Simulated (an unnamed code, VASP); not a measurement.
**PbO: VASP beside the unnamed code**

```
Pb O
1.0
     3.98040    0.00000    0.00000
     0.00000    3.98040    0.00000
     0.00000    0.00000    5.21045
Pb O
2 2
Cartesian
  0.0000 1.9902 1.1886
  1.9902 0.0000 4.0218
  0.0000 0.0000 0.0000
  1.9902 1.9902 0.0000
```

Change from the starting cell: uniaxial_z strain +4.2%.

Alike in both runs: task single point; functional r2SCAN; k mesh 6 × 6 × 6; no spin polarisation.

|  | VASP | unnamed code |
| --- | --- | --- |
| version | VASP 6.6.1 | unnamed code |
| potentials or method | VASP PAW PBE potentials, release 64 (Pb_d, O) | plane waves, PAW |
| plane-wave cutoff (eV) | 520 | 500 |
| occupations | gaussian, width 0.01 eV | fixed |
| valence electrons in the cell | 40 | 40 |

```tsv
	VASP	unnamed code	unnamed code less VASP
gap on the k mesh at the Fermi level (eV)	1.71	1.71	0.000
pressure (GPa)	0.9	0.4	-0.48
traceless stress, the component that is largest in VASP (GPa)	-0.20	-0.09	+0.109
rms of the force components (eV/Å)	0.040	0.005	-0.0345
```

VASP's potentials were made for PBE, not for r2SCAN. Atom by atom the forces differ by 0.045 eV/Å (rms over components).

Spin-orbit coupling is off throughout.

How long it took:

- unnamed code: 3.1 s of wall time on 4 threads of an Arm Neoverse V2, started by `dft run input.yaml --threads 4 --pin off --max-ram 5529MiB --backend cpu --events-out ev --progress --plain --runs-dir out`.

Each run was timed once on a host shared with other jobs, which can slow it. A time includes anything else that the run computed. The unnamed code was a development build.
